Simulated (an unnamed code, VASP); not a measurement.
One calculation of Ta, two programs

INCAR

```
PREC = Accurate
ENCUT = 520
EDIFF = 1E-8
ISMEAR = -1
SIGMA = 0.08
LREAL = F
LASPH = T
NELM = 100
ALGO = Normal
ISIF = 2
LWAVE = F
LCHARG = F
GGA = PS
LEFG = T
NBANDS = 12
```

File KPOINTS:

```
regular mesh
0
Gamma
  17 17 17
```

The input POSCAR:

```
Ta
1.0
   -1.6677928000      1.6512800000      1.6512800000
    1.6512800000     -1.6677928000      1.6512800000
    1.6512800000      1.6512800000     -1.6677928000
Ta
1
Direct
    0.0000000000      0.0000000000      0.0000000000
```

Input for the unnamed code:

```yaml
crystal:
  lattice:
    - [-1.6677928, 1.65128, 1.65128]
    - [1.65128, -1.6677928, 1.65128]
    - [1.65128, 1.65128, -1.6677928]
  atoms:
    - { symbol: Ta, position: [0.0, 0.0, 0.0] }
kpoints:
  mp_grid: { grid: [17, 17, 17] }
scf:
  occupations: { method: fermi_dirac, width: 0.08 }
hamiltonian:
  xc: pbesol
  pseudopotentials: { kind: paw }
output:
  forces: true
  stress: true
  eigenvalues: true
  efg: { contact_densities: true }
```

Change from the starting cell: equal xy, yz and zx shear strains of -1 %, PAW files.

Alike in both runs: task electric field gradients; functional PBEsol; k mesh 17 × 17 × 17; occupations fermi-dirac, width 0.08 eV; no spin polarisation.

|  | VASP | unnamed code |
| --- | --- | --- |
| version | VASP 6.6.1 | unnamed code |
| potentials or method | VASP PAW PBE potentials, release 64 (Ta_pv) | PAW with the unnamed code's default frozen-core files, scalar-relativistic |
| plane-wave cutoff (eV) | 520 | 420 |
| valence electrons in the cell | 11 | 13 |

|  | VASP | unnamed code | unnamed code less VASP |
| --- | --- | --- | --- |
| pressure (GPa) | -3.6 | -3.7 | -0.16 |
| traceless stress, the component that is largest in VASP (GPa) | 0.74 | 0.74 | -0.005 |
| size of Vzz on the site where it differs most (V/Å²) | 14.6 | 12.0 | -2.56 |

VASP's potentials were made for PBE, not for PBEsol. The functional is the same, so the differences come from potentials, cutoffs and numerics. VASP's potentials hold 11 valence electrons a cell and the unnamed code's 13, so a difference there can come from the potentials and not from the codes.

Neither program's run includes spin-orbit coupling.

Run times:

|  | unnamed code | VASP |
| --- | --- | --- |
| wall time | 6.9 s | not given |
| run on | 1 thread | 1 core |
| processor | Arm Neoverse V1 | Intel Xeon Platinum 8259CL (Skylake/Cascade Lake) |
| launch command | `dft run input.yaml --threads 1 --pin off --max-ram 3072MiB --backend cpu --events-out ev --progress --plain --runs-dir out` | `mpirun -np 1 vasp_std > vasp.out` |

Each run was timed once on a shared host, so it is rough. A time includes anything else that the run computed. The unnamed code was a development build. These times show the scale of the cost.
